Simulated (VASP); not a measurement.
# VCrC2 (R-3m) in VASP: single point with PBEsol+U

Aim: the single point of VCrC2 with PBEsol+U.

Program: VASP 6.6.1. These are calculated values, not measurements. Logs are shortened: lines on timing, memory, paths and dates and some standing lists are left out, and cuts for length are marked.

## Step 1: The cell of the first run

It takes space group R-3m (No. 166, trigonal). The conventional cell has a = 2.921 Å, b = 2.921 Å, c = 14.218 Å, α = 90.00°, β = 90.00°, γ = 120.00°. Within 2.7 Å of Cr (site symmetry -3m) lie 6 C at 2.05 Å. Within 2.7 Å of V (site symmetry -3m) lie 6 C at 2.07 Å. Within 2.7 Å of C (site symmetry 3m) lie 3 Cr at 2.05 Å and 3 V at 2.07 Å.

## Step 2: Single point, PBEsol+U, collinear spin, ferromagnetic start

File INCAR:

```
SYSTEM = VCrC2
PREC = Accurate
ENCUT = 520
EDIFF = 1E-7
ISMEAR = -1
SIGMA = 0.05
LREAL = .FALSE.
LASPH = .TRUE.
NELM = 150
ALGO = Normal
ISIF = 2
LWAVE = .FALSE.
LCHARG = .FALSE.
ISPIN = 2
MAGMOM = 3 2 0 0
LORBIT = 11
LMAXMIX = 4
LDAU = .TRUE.
LDAUTYPE = 2
LDAUL = 2 2 -1
LDAUU = 3 3 0
LDAUJ = 0 0 0
LDAUPRINT = 1
GGA = PS
NBANDS = 28
```

File KPOINTS:

```
regular mesh
0
G
  11 11 11
  0 0 0
```

File POSCAR:

```
VCrC2
1.0
    1.4606320425      0.8432963029      4.7393853233
   -1.4606320425      0.8432963029      4.7393853233
    0.0000000000     -1.6865926058      4.7393853233
Cr V C
1 1 2
Direct
    0.5000000000      0.5000000000      0.5000000000
    0.0000000000      0.0000000000      0.0000000000
    0.2487590000      0.2487590000      0.2487590000
    0.7512410000      0.7512410000      0.7512410000
```

Potentials or basis: VASP PAW PBE potentials, release 64 (Cr_pv, V_sv, C).

On the command line:

```console
$ cat potpaw_PBE.64/Cr_pv/POTCAR potpaw_PBE.64/V_sv/POTCAR potpaw_PBE.64/C/POTCAR > POTCAR
$ mpirun -np 1 vasp_std > vasp.out
```

OUTCAR:

```text
SYSTEM = VCrC2
   PREC = Accurate
   ENCUT = 520
   EDIFF = 1E-7
   ISMEAR = -1
   LREAL = .FALSE.
   LASPH = .TRUE.
   NELM = 150
   ISIF = 2
   ISPIN = 2
   LORBIT = 11
   GGA = PS

 ion  position               nearest neighbor table
   1  0.500  0.500  0.500-   3 2.05   4 2.05   3 2.05   3 2.05   4 2.05   4 2.05   2 2.91   2 2.91
                             2 2.91   2 2.91   2 2.91   2 2.91
   2  0.000  0.000  0.000-   4 2.07   3 2.07   4 2.07   4 2.07   3 2.07   3 2.07   1 2.91   1 2.91
                             1 2.91   1 2.91   1 2.91   1 2.91
   3  0.249  0.249  0.249-   1 2.05   1 2.05   1 2.05   2 2.07   2 2.07   2 2.07
   4  0.751  0.751  0.751-   1 2.05   1 2.05   1 2.05   2 2.07   2 2.07   2 2.07

  LATTYP: Found a trigonal (rhomboedric) cell.
 ALAT       =     5.0305434956
 COS(alpha) =     0.8313905832

  Lattice vectors:

 A1 = (   1.4606320425,   0.8432963029,   4.7393853233)
 A2 = (  -1.4606320425,   0.8432963029,   4.7393853233)
 A3 = (   0.0000000000,  -1.6865926058,   4.7393853233)

Analysis of symmetry for initial positions (statically):
=====================================================================
 Subroutine PRICEL returns:
 Original cell was already a primitive cell.

 Routine SETGRP: Setting up the symmetry group for a
 trigonal (rhombohedral) supercell.

 Subroutine GETGRP returns: Found 12 space group operations
 (whereof 12 operations were pure point group operations)
 out of a pool of 12 trial point group operations.

The static configuration has the point symmetry D_3d.

Analysis of symmetry for dynamics (positions and initial velocities):
=====================================================================
 Subroutine PRICEL returns:
 Original cell was already a primitive cell.

 Routine SETGRP: Setting up the symmetry group for a
 trigonal (rhombohedral) supercell.

 Subroutine GETGRP returns: Found 12 space group operations
 (whereof 12 operations were pure point group operations)
 out of a pool of 12 trial point group operations.

The dynamic configuration has the point symmetry D_3d.

Analysis of structural, dynamic, and magnetic symmetry:
=====================================================================
 Subroutine PRICEL returns:
 Original cell was already a primitive cell.

 Routine SETGRP: Setting up the symmetry group for a
 trigonal (rhombohedral) supercell.

 Subroutine GETGRP returns: Found 12 space group operations
 (whereof 12 operations were pure point group operations)
 out of a pool of 12 trial point group operations.

The overall configuration has the point symmetry D_3d.

 Subroutine INISYM returns: Found 12 space group operations
 (whereof 12 operations are pure point group operations),
 and found     1 'primitive' translations

----------------------------------------------------------------------------------------

                                     Primitive cell

  volume of cell :      35.0263

  direct lattice vectors                    reciprocal lattice vectors
     1.460632042  0.843296303  4.739385323     0.342317562  0.197637137  0.070332609
    -1.460632042  0.843296303  4.739385323    -0.342317562  0.197637137  0.070332609
     0.000000000 -1.686592606  4.739385323     0.000000000 -0.395274273  0.070332609

  length of vectors
     5.030543496  5.030543496  5.030543496     0.401482785  0.401482785  0.401482785

[... 138 lines left out ...]
spin component  2

  0.1943 -0.0000  0.0000  0.0972  0.0000
 -0.0000  0.2545 -0.0000 -0.0000  0.0972
  0.0000 -0.0000  0.1259 -0.0000 -0.0000
  0.0972 -0.0000 -0.0000  0.2545  0.0000
  0.0000  0.0972 -0.0000  0.0000  0.1943

 occupancies and eigenvectors

  o =  0.1226  v =  0.0000  0.0000  0.0000  0.0000  0.0000  0.0000 -0.5934  0.0000 -0.0000  0.8049      0.0000  0.0000  0.0000  0.0000  0.0000  0.0000  0.0000  0.0000  0.0000  0.0000
  o =  0.1226  v =  0.0000  0.0000  0.0000  0.0000  0.0000 -0.8049  0.0000  0.0000  0.5934  0.0000      0.0000  0.0000  0.0000  0.0000  0.0000  0.0000  0.0000  0.0000  0.0000  0.0000
  o =  0.1259  v =  0.0000  0.0000  0.0000  0.0000  0.0000  0.0000 -0.0000 -1.0000  0.0000  0.0000      0.0000  0.0000  0.0000  0.0000  0.0000  0.0000  0.0000  0.0000  0.0000  0.0000
  o =  0.3262  v =  0.0000  0.0000  0.0000  0.0000  0.0000  0.0000  0.8049 -0.0000 -0.0000  0.5934      0.0000  0.0000  0.0000  0.0000  0.0000  0.0000  0.0000  0.0000  0.0000  0.0000
  o =  0.3262  v =  0.0000  0.0000  0.0000  0.0000  0.0000  0.5934  0.0000  0.0000  0.8049  0.0000      0.0000  0.0000  0.0000  0.0000  0.0000  0.0000  0.0000  0.0000  0.0000  0.0000
  o =  0.4949  v =  0.0000 -0.9233 -0.0000  0.0000 -0.3841  0.0000  0.0000  0.0000  0.0000  0.0000      0.0000  0.0000  0.0000  0.0000  0.0000  0.0000  0.0000  0.0000  0.0000  0.0000
  o =  0.4949  v =  0.3841  0.0000  0.0000  0.9233  0.0000  0.0000  0.0000  0.0000  0.0000  0.0000      0.0000  0.0000  0.0000  0.0000  0.0000  0.0000  0.0000  0.0000  0.0000  0.0000
  o =  0.7745  v =  0.0000 -0.3841  0.0000 -0.0000  0.9233  0.0000  0.0000  0.0000  0.0000  0.0000      0.0000  0.0000  0.0000  0.0000  0.0000  0.0000  0.0000  0.0000  0.0000  0.0000
  o =  0.7745  v = -0.9233  0.0000  0.0000  0.3841  0.0000  0.0000  0.0000  0.0000  0.0000  0.0000      0.0000  0.0000  0.0000  0.0000  0.0000  0.0000  0.0000  0.0000  0.0000  0.0000
  o =  0.8283  v =  0.0000  0.0000  1.0000 -0.0000 -0.0000  0.0000  0.0000  0.0000  0.0000  0.0000      0.0000  0.0000  0.0000  0.0000  0.0000  0.0000  0.0000  0.0000  0.0000  0.0000

atom =   2  type =  2  l = 2

 onsite density matrix

spin component  1

  0.3067  0.0000  0.0000  0.1082  0.0000
  0.0000  0.3280 -0.0000 -0.0000  0.1082
  0.0000 -0.0000  0.2035 -0.0000 -0.0000
  0.1082 -0.0000 -0.0000  0.3280  0.0000
  0.0000  0.1082 -0.0000  0.0000  0.3067

spin component  2

  0.3004  0.0000  0.0000  0.0368  0.0000
  0.0000  0.3912 -0.0000 -0.0000  0.0368
  0.0000 -0.0000  0.2773 -0.0000 -0.0000
  0.0368 -0.0000 -0.0000  0.3912  0.0000
  0.0000  0.0368 -0.0000  0.0000  0.3004

 occupancies and eigenvectors

  o =  0.2035  v =  0.0000  0.0000 -1.0000  0.0000 -0.0000  0.0000  0.0000  0.0000  0.0000  0.0000      0.0000  0.0000  0.0000  0.0000  0.0000  0.0000  0.0000  0.0000  0.0000  0.0000
  o =  0.2086  v =  0.0000 -0.6717 -0.0000  0.0000  0.7409  0.0000  0.0000  0.0000  0.0000  0.0000      0.0000  0.0000  0.0000  0.0000  0.0000  0.0000  0.0000  0.0000  0.0000  0.0000
  o =  0.2086  v = -0.7409  0.0000  0.0000  0.6717  0.0000  0.0000  0.0000  0.0000  0.0000  0.0000      0.0000  0.0000  0.0000  0.0000  0.0000  0.0000  0.0000  0.0000  0.0000  0.0000
  o =  0.2773  v =  0.0000  0.0000  0.0000  0.0000  0.0000  0.0000  0.0000 -1.0000  0.0000 -0.0000      0.0000  0.0000  0.0000  0.0000  0.0000  0.0000  0.0000  0.0000  0.0000  0.0000
  o =  0.2874  v =  0.0000  0.0000  0.0000  0.0000  0.0000  0.0000 -0.3339 -0.0000 -0.0000  0.9426      0.0000  0.0000  0.0000  0.0000  0.0000  0.0000  0.0000  0.0000  0.0000  0.0000
  o =  0.2874  v =  0.0000  0.0000  0.0000  0.0000  0.0000 -0.9426  0.0000  0.0000  0.3339  0.0000      0.0000  0.0000  0.0000  0.0000  0.0000  0.0000  0.0000  0.0000  0.0000  0.0000
  o =  0.4042  v =  0.0000  0.0000  0.0000  0.0000  0.0000  0.0000  0.9426 -0.0000 -0.0000  0.3339      0.0000  0.0000  0.0000  0.0000  0.0000  0.0000  0.0000  0.0000  0.0000  0.0000
  o =  0.4042  v =  0.0000  0.0000  0.0000  0.0000  0.0000 -0.3339  0.0000 -0.0000 -0.9426 -0.0000      0.0000  0.0000  0.0000  0.0000  0.0000  0.0000  0.0000  0.0000  0.0000  0.0000
  o =  0.4261  v =  0.0000  0.7409 -0.0000 -0.0000  0.6717  0.0000  0.0000  0.0000  0.0000  0.0000      0.0000  0.0000  0.0000  0.0000  0.0000  0.0000  0.0000  0.0000  0.0000  0.0000
  o =  0.4261  v = -0.6717  0.0000 -0.0000 -0.7409 -0.0000  0.0000  0.0000  0.0000  0.0000  0.0000      0.0000  0.0000  0.0000  0.0000  0.0000  0.0000  0.0000  0.0000  0.0000  0.0000

 number of electron      32.9999997 magnetization       1.9228119

 Free energy of the ion-electron system (eV)
  ---------------------------------------------------
  ext. energy  EPLUGINS =         0.00000000
  ---------------------------------------------------
  free energy    TOTEN  =       -33.79747974 eV

  energy without entropy =      -33.78143462  energy(sigma->0) =      -33.78945718

 E-fermi :  10.9404     XC(G=0): -13.6890

 val. band max:       10.9361999751   @ k =   0.3636   0.1818   0.1818
 cond. band min:      10.9411693624   @ k =  -0.3636   0.3636   0.1818
 fundamental gap:      0.0049693873
 Fermi energy:        10.9404349431

 spin component 1

 k-point     1 :       0.0000    0.0000    0.0000
  band No.  band energies     occupation
      1     -54.1637      1.00000
      2     -33.1444      1.00000
      3     -32.9204      1.00000
      4     -32.9204      1.00000
      5     -28.1098      1.00000
      6     -27.9656      1.00000
[... 1481 lines left out ...]
     27      23.3485      0.00000
     28      23.7856      0.00000

 [... further k-points ...]
[... 5 lines left out ...]
  --------------------------------------------------------------------------------------
  -------------------------------------------------------------------------------------
  Total        2.0438125      2.0438125      0.6356209      0.0000000      0.0000000      0.0000000
  in kB       93.4883184     93.4883184     29.0746457      0.0000000      0.0000000      0.0000000
  external PRESSURE =      72.0170941 kB  Pullay stress =       0.0000000 kB

 VOLUME and BASIS-vectors are now :
 -----------------------------------------------------------------------------
  energy-cutoff  :      520.00
  volume of cell :       35.03
      direct lattice vectors                 reciprocal lattice vectors
     1.460632042  0.843296303  4.739385323     0.342317562  0.197637137  0.070332609
    -1.460632042  0.843296303  4.739385323    -0.342317562  0.197637137  0.070332609
     0.000000000 -1.686592606  4.739385323     0.000000000 -0.395274273  0.070332609

 POSITION                                       TOTAL-FORCE (eV/Angst)
 -----------------------------------------------------------------------------------
      0.00000      0.00000      7.10908        -0.000000      0.000000     -0.000000
      0.00000      0.00000      0.00000         0.000000      0.000000     -0.000000
      0.00000      0.00000      3.53689         0.000000      0.000000      0.571829
      0.00000      0.00000     10.68126         0.000000     -0.000000     -0.571829
 -----------------------------------------------------------------------------------
    total drift:                                0.000000      0.000000      0.000000

  FREE ENERGIE OF THE ION-ELECTRON SYSTEM (eV)
  ---------------------------------------------------
  free  energy   TOTEN  =       -33.7974797433 eV

  energy  without entropy=      -33.7814346151  energy(sigma->0) =      -33.78945718

 total charge

# of ion       s       p       d       tot
------------------------------------------
    1        0.328   6.451   4.348  11.128
    2        2.286   6.351   3.095  11.732
    3        0.886   1.539   0.000   2.425
    4        0.886   1.539   0.000   2.425
--------------------------------------------------
tot          4.387  15.880   7.443  27.710

 magnetization (x)

# of ion       s       p       d       tot
------------------------------------------
    1        0.012   0.021   2.338   2.371
    2       -0.007  -0.018  -0.186  -0.212
    3       -0.013  -0.083   0.000  -0.096
    4       -0.013  -0.083   0.000  -0.096
--------------------------------------------------
tot         -0.022  -0.164   2.152   1.966
```

It took 15 min on 1 thread of Intel Xeon Platinum 8488C (Sapphire Rapids), shared host; peak memory 0.46 GiB.

What came out:

```
Free energy                                           : -33.7975 eV
Pressure                                              : 7.2 GPa
Largest force                                         : 0.572 eV/Å
Net moment                                            : 1.92 μB per cell
Site moments                                          : Cr +2.37; V -0.21; C -0.10 μB
Valence electrons inside the program's atomic spheres : Cr 11.13; V 11.73; C 2.42
```

Forces on the atoms (eV/Å):
```
Cr   0.000  0.000  0.000
V    0.000  0.000  0.000
C    0.000  0.000  0.572
C    0.000  0.000 -0.572
```

Eigenvalues of the final occupation matrices:
| site | spin | trace | eigenvalues |
| --- | --- | --- | --- |
| site 1 d | 1 | 3.37 | 0.49 0.49 0.77 0.77 0.83 |
| site 1 d | 2 | 1.02 | 0.12 0.12 0.13 0.33 0.33 |
| site 2 d | 1 | 1.47 | 0.20 0.21 0.21 0.43 0.43 |
| site 2 d | 2 | 1.66 | 0.28 0.29 0.29 0.40 0.40 |

Caveat: the stress differs along the axes, from 3 to 9 GPa; an empty level that is flat over the whole mesh can mark a ghost state of the potentials, or a narrow d or f band; the PAW data sets were made with another functional, which shifts forces and pressure a little; the U is typed as a test and isn't derived for this compound.
